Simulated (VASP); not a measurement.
Crystal: TaSi4W.

```
CELL_PARAMETERS angstrom
0.00000 3.52294 3.52294
3.52294 0.00000 3.52294
3.52294 3.52294 0.00000
ATOMIC_POSITIONS crystal
Ta 0.25000 0.25000 0.25000
Si 0.12283 0.62572 0.62572
Si 0.62572 0.12283 0.62572
Si 0.62572 0.62572 0.62572
Si 0.62572 0.62572 0.12283
W 0.00000 0.00000 0.00000
```

The cell was generated, and may not be a known phase.

| Property | Result |
| --- | --- |
| Program | VASP 6.6.1 |
| Task | relaxation of cell and atoms |
| Functional | PBE |
| Potentials or basis | VASP PAW PBE potentials, release 64 (Ta_pv, Si, W_sv) |
| Cutoff | 500 eV |
| k mesh | 4 × 4 × 4 |
| Occupations | gaussian, width 0.2 eV |
| Spin | no spin polarisation |

At the start: pressure -10.5 GPa; volume 14.57 Å³/atom.

Problem. Where does the relaxation end?

Solution. Over 5 steps the energy falls by 34.7 meV/atom and the volume is 13.59 Å³/atom (-6.8 %); space group F-43m (No. 216, to 0.1 Å) before and after.

The path:
```tsv
step	energy change (eV)	largest force (eV/Å)	pressure (GPa)	volume (Å³)
1	0.0000	0.0990	-10.47	87.45
2	0.0489	0.0497	15.72	75.93
3	-0.2076	0.0952	-0.14	81.65
4	-0.2076	0.0947	0.11	81.53
5	-0.2080	0.0469	0.09	81.53
```

Final structure:
```
Ta Si W
1.0
     0.00000    3.44167    3.44167
     3.44167    0.00000    3.44167
     3.44167    3.44167    0.00000
Ta Si W
1 4 1
Direct
  0.25000 0.25000 0.25000
  0.12443 0.62519 0.62519
  0.62519 0.12443 0.62519
  0.62519 0.62519 0.62519
  0.62519 0.62519 0.12443
  0.00000 0.00000 0.00000
```

Caveat: the k points lie up to 0.40 Å⁻¹ apart in the final cell, too coarse for converged energies and pressures of a metal; an odd number of electrons without spin polarisation forces a metal; a magnetic or distorted state may lie lower; the relaxation stopped at a loose force limit of 0.08 eV/Å, so its end isn't a converged minimum.

Run time: the PBE cell relaxation behind this (6 atoms in its input) took 2.6 min of wall time on one MPI rank of Intel Xeon 8481C. Command: `mpirun -np 1 vasp_std > vasp.out`. The host was shared with other jobs.
